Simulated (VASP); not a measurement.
## Os: single point with PBEsol

Os:

```
CELL_PARAMETERS angstrom
-1.34801 1.34801 1.34801
1.34801 -1.34801 1.34801
1.34801 1.34801 -1.34801
ATOMIC_POSITIONS crystal
Os 0.00000 0.00000 0.00000
```

This isn't the form of Os at room conditions, which is hcp.

```yaml
Program: VASP 6.6.1
Task: single point
Functional: PBEsol
Potentials_or_basis: VASP PAW PBE potentials, release 64 (Os)
Cutoff: 600 eV
k_mesh: 20 × 20 × 20
Occupations: fermi-dirac, width 0.1 eV
Spin: no spin polarisation
```

```
Pressure               : 371.3 GPa
Band gap on the k mesh : zero (bands 4 and 5 overlap by 8.73 eV)
```

Levels at points of the mesh, in eV from the Fermi level:
```tsv
k point	band 1	band 2	band 3	band 4	band 5	band 6	band 7	band 8	band 9
(0.00, 0.00, 0.00)	-14.71	-5.72	-5.72	-5.72	-0.39	-0.39	16.10	16.10	16.10
(0.50, 0.00, 0.00)	-12.46	-9.36	-0.19	0.52	1.18	6.26	12.43	15.86	22.85
(0.50, 0.50, 0.50)	-12.84	-12.84	4.54	4.54	4.54	10.69	10.69	10.69	23.36
```

Run time: 21 s on 1 thread of Intel Xeon 8481C (shared host), peak memory 0.16 GiB.

Caveat: the cell stands under pressure; the PAW data sets were made with another functional, which shifts forces and pressure a little; spin-orbit coupling is left out, which moves the levels of the heavy elements.
